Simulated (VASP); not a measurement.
# TmO4 (Pm-3m) in VASP: single point with PBE

Aim: the single point of TmO4 with PBE.

Everything below comes from runs of VASP 6.6.1. Logs are shortened: lines on timing, memory, paths and dates and some standing lists are left out, and cuts for length are marked.

## Step 1: The cell of the first run

The structure is cubic, space group Pm-3m (No. 221). Conventional cell: a = 3.946 Å, b = 3.946 Å, c = 3.946 Å, α = 90.00°, β = 90.00°, γ = 90.00°. Within 2.6 Å of Tm (site symmetry m-3m) lie 6 O at 1.97 Å. O (site symmetry m-3m) has 12 O at 2.79 Å and 8 Tm at 3.42 Å within 3.7 Å. O (site symmetry 4/mmm) has 2 Tm at 1.97 Å within 2.6 Å.

## Step 2: Single point, PBE

INCAR

```
PREC     = Accurate       # precision mode
ENCUT    = 520            # plane-wave cutoff, eV
EDIFF    = 1E-6           # SCF threshold, eV
ISMEAR   = 0              # smearing method
SIGMA    = 0.1            # smearing width, eV
LREAL    = F              # projectors in reciprocal space
LASPH    = T              # aspherical terms in the spheres
NELM     = 80             # most SCF steps
ALGO     = Normal         # electronic algorithm
ISIF     = 2              # what is computed and relaxed
LWAVE    = F              # write WAVECAR
LCHARG   = F              # write CHGCAR
GGA      = PE             # functional
NBANDS   = 32             # bands
```

KPOINTS

```
Automatic mesh
0
Gamma
  4 4 4
```

POSCAR

```
TmO4
1.0
    3.9460329900      0.0000000000      0.0000000000
    0.0000000000      3.9460329900      0.0000000000
    0.0000000000      0.0000000000      3.9460329900
Tm O
1 4
Direct
    0.5000000000      0.5000000000      0.5000000000
    0.0000000000      0.0000000000      0.0000000000
    0.5000000000      0.5000000000      0.0000000000
    0.5000000000      0.0000000000      0.5000000000
    0.0000000000      0.5000000000      0.5000000000
```

Potentials or basis: VASP PAW PBE potentials, release 64 (Tm, O).

The run is started by

```
cat potpaw_PBE.64/Tm/POTCAR potpaw_PBE.64/O/POTCAR > POTCAR
mpirun -np 1 vasp_std > vasp.out
```

OUTCAR:

```text
PREC = Accurate
   ENCUT = 520
   EDIFF = 1E-6
   ISMEAR = 0
   LREAL = F
   LASPH = T
   NELM = 80
   ISIF = 2
   GGA = PE

 ion  position               nearest neighbor table
   1  0.500  0.500  0.500-   3 1.97   4 1.97   5 1.97   3 1.97   4 1.97   5 1.97
   2  0.000  0.000  0.000-
   3  0.500  0.500  0.000-   1 1.97   1 1.97
   4  0.500  0.000  0.500-   1 1.97   1 1.97
   5  0.000  0.500  0.500-   1 1.97   1 1.97

  LATTYP: Found a simple cubic cell.
 ALAT       =     3.9460329900

  Lattice vectors:

 A1 = (   3.9460329900,   0.0000000000,   0.0000000000)
 A2 = (   0.0000000000,   3.9460329900,   0.0000000000)
 A3 = (   0.0000000000,   0.0000000000,   3.9460329900)

Analysis of symmetry for initial positions (statically):
=====================================================================
 Subroutine PRICEL returns:
 Original cell was already a primitive cell.

 Routine SETGRP: Setting up the symmetry group for a
 simple cubic supercell.

 Subroutine GETGRP returns: Found 48 space group operations
[... 9 lines left out ...]

 Routine SETGRP: Setting up the symmetry group for a
 simple cubic supercell.

 Subroutine GETGRP returns: Found 48 space group operations
[... 11 lines left out ...]
                                     Primitive cell

  volume of cell :      61.4444

  direct lattice vectors                    reciprocal lattice vectors
     3.946032990  0.000000000  0.000000000     0.253419067  0.000000000  0.000000000
     0.000000000  3.946032990  0.000000000     0.000000000  0.253419067  0.000000000
     0.000000000  0.000000000  3.946032990     0.000000000  0.000000000  0.253419067

  length of vectors
     3.946032990  3.946032990  3.946032990     0.253419067  0.253419067  0.253419067

  position of ions in fractional coordinates (direct lattice)
     0.500000000  0.500000000  0.500000000
     0.000000000  0.000000000  0.000000000
     0.500000000  0.500000000  0.000000000
     0.500000000  0.000000000  0.500000000
     0.000000000  0.500000000  0.500000000

  ion indices of the primitive-cell ions
   primitive index   ion index
                 1           1
                 2           2
                 3           3
                 4           4
                 5           5

----------------------------------------------------------------------------------------

 KPOINTS: Automatic mesh

Automatic generation of k-mesh.
 Grid dimensions read from file:
 generate k-points for:    4    4    4

 Generating k-lattice:

  Cartesian coordinates                     Fractional coordinates (reciprocal lattice)
     0.063354767  0.000000000  0.000000000     0.250000000  0.000000000  0.000000000
     0.000000000  0.063354767  0.000000000     0.000000000  0.250000000  0.000000000
     0.000000000  0.000000000  0.063354767     0.000000000  0.000000000  0.250000000

  Length of vectors
     0.063354767  0.063354767  0.063354767

  Shift w.r.t. Gamma in fractional coordinates (k-lattice)
     0.000000000  0.000000000  0.000000000

 Subroutine IBZKPT returns following result:
 ===========================================

 Found     10 irreducible k-points:

 Following reciprocal coordinates:
            Coordinates               Weight
  0.000000  0.000000  0.000000      1.000000
  0.250000  0.000000  0.000000      6.000000
  0.500000  0.000000  0.000000      3.000000
  0.250000  0.250000  0.000000     12.000000
  0.500000  0.250000  0.000000     12.000000
  0.500000  0.500000  0.000000      3.000000
  0.250000  0.250000  0.250000      8.000000
  0.500000  0.250000  0.250000     12.000000
  0.500000  0.500000  0.250000      6.000000
  0.500000  0.500000  0.500000      1.000000
   k-points           NKPTS =     10   k-points in BZ     NKDIM =     10   number of bands    NBANDS=     32
   number of dos      NEDOS =    301   number of ions     NIONS =      5
   total plane-waves  NPLWV =  27000
   dimension x,y,z NGX =    30 NGY =   30 NGZ =   30
   dimension x,y,z NGXF=    60 NGYF=   60 NGZF=   60
   ions per type =               1   4
   NGX,Y,Z   is equivalent  to a cutoff of  12.64, 12.64, 12.64 a.u.
   NGXF,Y,Z  is equivalent  to a cutoff of  25.28, 25.28, 25.28 a.u.
 SYSTEM =  unknown system
   PREC   = accura    normal or accurate (medium, high low for compatibility)
   ISTART =      0    job   : 0-new  1-cont  2-samecut
   ICHARG =      2    charge: 1-file 2-atom 10-const
   ISPIN  =      1    spin polarized calculation?
   LNONCOLLINEAR =      F non collinear calculations
   LSORBIT =      F    spin-orbit coupling
   LASPH  =      T    aspherical Exc in radial PAW
   ENCUT  =  520.0 eV  38.22 Ry    6.18 a.u.   7.34  7.34  7.34*2*pi/ulx,y,z
   NELM   =     80;   NELMIN=  2; NELMDL= -5     # of ELM steps
   EDIFF  = 0.1E-05   stopping-criterion for ELM
   LREAL  =      F    real-space projection
   EDIFFG = 0.1E-04   stopping-criterion for IOM
   NSW    =      0    number of steps for IOM
   IBRION =     -1    ionic relax: 0-MD 1-quasi-New 2-CG
   NFREE  =      0    steps in history (QN), initial steepest desc. (CG)
   ISIF   =      2    stress and relaxation
   ISYM   =      2    0-nonsym 1-usesym 2-fastsym
   POTIM  = 0.5000    time-step for ionic-motion
   TEBEG  =    0.0;   TEEND  =   0.0 temperature during run
   PSTRESS=    0.0 pullay stress
   NELECT =      47.0000    total number of electrons
   NUPDOWN=      -1.0000    fix difference up-down
   EMIN   =  10.00;   EMAX   =-10.00  energy-range for DOS
   EFERMI =   0.00;   METHOD = LEGACY
   ISMEAR =     0;   SIGMA  =   0.10  broadening in eV -4-tet -1-fermi 0-gaus
   EFERMI_NEDOS =   21; number of points for ismear=-14 and -15
   IALGO  =     38    algorithm
   IMIX   =      4    mixing-type and parameters
     AMIX     =   0.40;   BMIX     =  1.00
     AMIX_MAG =   1.60;   BMIX_MAG =  1.00
  volume/ion in A,a.u.               =      12.29        82.93
  Fermi-wavevector in a.u.,A,eV,Ry     =   1.497201  2.829299 30.498962  2.241610
  Thomas-Fermi vector in A             =   2.609119
   LORBIT       =      0    0 simple, 1 ext, 2 COOP (PROOUT), +10 PAW based schemes
   GGA     = PE    functional components
   LHFCALC =     F    Hartree Fock is set to
   AEXX    =    0.0000 exact exchange contribution
   IVDW    =     0    specifies the selected vdW correction
   LEPSILON=     F    determine dielectric tensor
   LRPA    =     F    only Hartree local field effects (RPA)
 non-spin polarized calculation
 Gauss-broadening in eV      SIGMA  =   0.10
  energy-cutoff  :      520.00
  volume of cell :       61.44
 maximum number of plane-waves:      1671
 NGX is ok and might be reduce to    30
   NGX = 15   NGY = 15   NGZ = 15

 number of electron      47.0000010 magnetization

 Free energy of the ion-electron system (eV)
  ---------------------------------------------------
  ext. energy  EPLUGINS =         0.00000000
  ---------------------------------------------------
  free energy    TOTEN  =       -23.00686476 eV

  energy without entropy =      -22.91276417  energy(sigma->0) =      -22.95981447

 E-fermi :  -0.7139     XC(G=0): -10.6351

 val. band max:       -0.7202809268   @ k =   0.5000   0.2500   0.2500
 cond. band min:      -0.7112470855   @ k =   0.5000   0.0000   0.0000
 fundamental gap:      0.0090338413
 Fermi energy:        -0.7139406190

 k-point     1 :       0.0000    0.0000    0.0000
  band No.  band energies     occupation
      1     -48.9376      2.00000
      2     -22.3896      2.00000
      3     -22.3896      2.00000
      4     -22.3896      2.00000
      5     -18.0407      2.00000
      6     -17.5376      2.00000
[... 24 lines left out ...]
     31       8.8026      0.00000
     32      12.0519      0.00000

 k-point     2 :       0.2500    0.0000    0.0000
  band No.  band energies     occupation
      1     -48.9341      2.00000
      2     -23.0052      2.00000
      3     -22.3793      2.00000
      4     -22.3793      2.00000
      5     -17.8225      2.00000
      6     -17.5297      2.00000
[... 24 lines left out ...]
     31       9.7274      0.00000
     32      12.4502      0.00000

 k-point     3 :       0.5000    0.0000    0.0000
  band No.  band energies     occupation
      1     -48.9307      2.00000
      2     -23.4635      2.00000
      3     -22.3689      2.00000
      4     -22.3689      2.00000
      5     -17.7134      2.00000
      6     -17.5214      2.00000
[... 24 lines left out ...]
     31      11.5584      0.00000
     32      11.5767      0.00000

 k-point     4 :       0.2500    0.2500    0.0000
  band No.  band energies     occupation
      1     -48.9307      2.00000
      2     -22.9991      2.00000
      3     -22.9854      2.00000
      4     -22.3690      2.00000
      5     -17.6531      2.00000
      6     -16.5843      2.00000
[... 24 lines left out ...]
     31      10.5164      0.00000
     32      13.0679      0.00000

 k-point     5 :       0.5000    0.2500    0.0000
  band No.  band energies     occupation
      1     -48.9273      2.00000
      2     -23.4496      2.00000
      3     -22.9794      2.00000
      4     -22.3587      2.00000
      5     -17.6090      2.00000
      6     -16.2909      2.00000
[... 24 lines left out ...]
     31      12.1954      0.00000
     32      12.2015      0.00000

 k-point     6 :       0.5000    0.5000    0.0000
  band No.  band energies     occupation
      1     -48.9239      2.00000
      2     -23.4356      2.00000
      3     -23.4356      2.00000
      4     -22.3485      2.00000
      5     -17.5941      2.00000
      6     -16.2678      2.00000
[... 24 lines left out ...]
     31      13.2207      0.00000
     32      13.5575      0.00000

 k-point     7 :       0.2500    0.2500    0.2500
  band No.  band energies     occupation
      1     -48.9273      2.00000
      2     -22.9923      2.00000
      3     -22.9742      2.00000
      4     -22.9742      2.00000
      5     -16.6000      2.00000
      6     -16.2447      2.00000
[... 24 lines left out ...]
     31      11.1881      0.00000
     32      13.7969      0.00000

 k-point     8 :       0.5000    0.2500    0.2500
  band No.  band energies     occupation
      1     -48.9239      2.00000
      2     -23.4368      2.00000
      3     -22.9734      2.00000
      4     -22.9630      2.00000
      5     -16.3253      2.00000
      6     -16.2695      2.00000
[... 24 lines left out ...]
     31      12.5833      0.00000
     32      12.8807      0.00000

 k-point     9 :       0.5000    0.5000    0.2500
  band No.  band energies     occupation
      1     -48.9205      2.00000
      2     -23.4239      2.00000
      3     -23.4239      2.00000
      4     -22.9570      2.00000
      5     -16.2708      2.00000
      6     -16.2475      2.00000
[... 24 lines left out ...]
     31      13.7919      0.00000
     32      14.1645      0.00000

 k-point    10 :       0.5000    0.5000    0.5000
  band No.  band energies     occupation
      1     -48.9171      2.00000
      2     -23.4121      2.00000
      3     -23.4121      2.00000
      4     -23.4121      2.00000
      5     -16.2269      2.00000
      6     -14.9113      2.00000
[... 24 lines left out ...]
     31      13.3385      0.00000
     32      14.0429      0.00000

------------------------ aborting loop because EDIFF is reached ----------------------------------------

  FORCE on cell =-STRESS in cart. coord.  units (eV):
  Direction    XX          YY          ZZ          XY          YZ          ZX
  --------------------------------------------------------------------------------------
  -------------------------------------------------------------------------------------
  Total        8.8511648      8.8511648      8.8511648      0.0000000      0.0000000     -0.0000000
  in kB      230.7963181    230.7963181    230.7963181      0.0000000      0.0000000     -0.0000000
  external PRESSURE =     230.7963181 kB  Pullay stress =       0.0000000 kB

 VOLUME and BASIS-vectors are now :
 -----------------------------------------------------------------------------
  energy-cutoff  :      520.00
  volume of cell :       61.44
      direct lattice vectors                 reciprocal lattice vectors
     3.946032990  0.000000000  0.000000000     0.253419067  0.000000000  0.000000000
     0.000000000  3.946032990  0.000000000     0.000000000  0.253419067  0.000000000
     0.000000000  0.000000000  3.946032990     0.000000000  0.000000000  0.253419067

 POSITION                                       TOTAL-FORCE (eV/Angst)
 -----------------------------------------------------------------------------------
      1.97302      1.97302      1.97302         0.000000      0.000000      0.000000
      0.00000      0.00000      0.00000         0.000000      0.000000      0.000000
      1.97302      1.97302      0.00000         0.000000      0.000000      0.000000
      1.97302      0.00000      1.97302         0.000000      0.000000      0.000000
      0.00000      1.97302      1.97302         0.000000      0.000000      0.000000
 -----------------------------------------------------------------------------------
    total drift:                                0.000000      0.000000     -0.000000

  FREE ENERGIE OF THE ION-ELECTRON SYSTEM (eV)
  ---------------------------------------------------
  free  energy   TOTEN  =       -23.0068647611 eV

  energy  without entropy=      -22.9127641704  energy(sigma->0) =      -22.95981447
```

Wall time 42 s (1 thread of Intel Xeon Platinum 8559C (Emerald Rapids), shared host); peak memory 0.18 GiB.

Results:

| Property | Result |
| --- | --- |
| Free energy | -23.0069 eV |
| Pressure | 23.1 GPa |

Levels at points of the mesh, in eV from the Fermi level:
```csv
k point,band 22,band 23,band 24,band 25,band 26,band 27
"(0.00, 0.00, 0.00)",0.29,0.29,0.29,1.26,1.26,1.26
"(0.50, 0.00, 0.00)",-0.28,-0.09,-0.09,0.00,1.17,1.17
"(0.50, 0.50, 0.00)",-0.62,-0.43,-0.11,0.44,0.44,1.03
"(0.50, 0.50, 0.50)",-0.10,-0.10,-0.10,0.12,0.12,0.12
```

Caveat: the k points lie up to 0.40 Å⁻¹ apart; spin-orbit coupling is left out, which moves the levels of the heavy elements; an odd number of electrons without spin polarisation forces a metal; a magnetic or distorted state may lie lower; the run has no spin polarisation; without U or exact exchange the f levels are misplaced, which can close gaps and shift moments and volumes. With open d or f shells a metallic result of PBE can be an artefact of self-interaction; +U or a hybrid may open a gap.
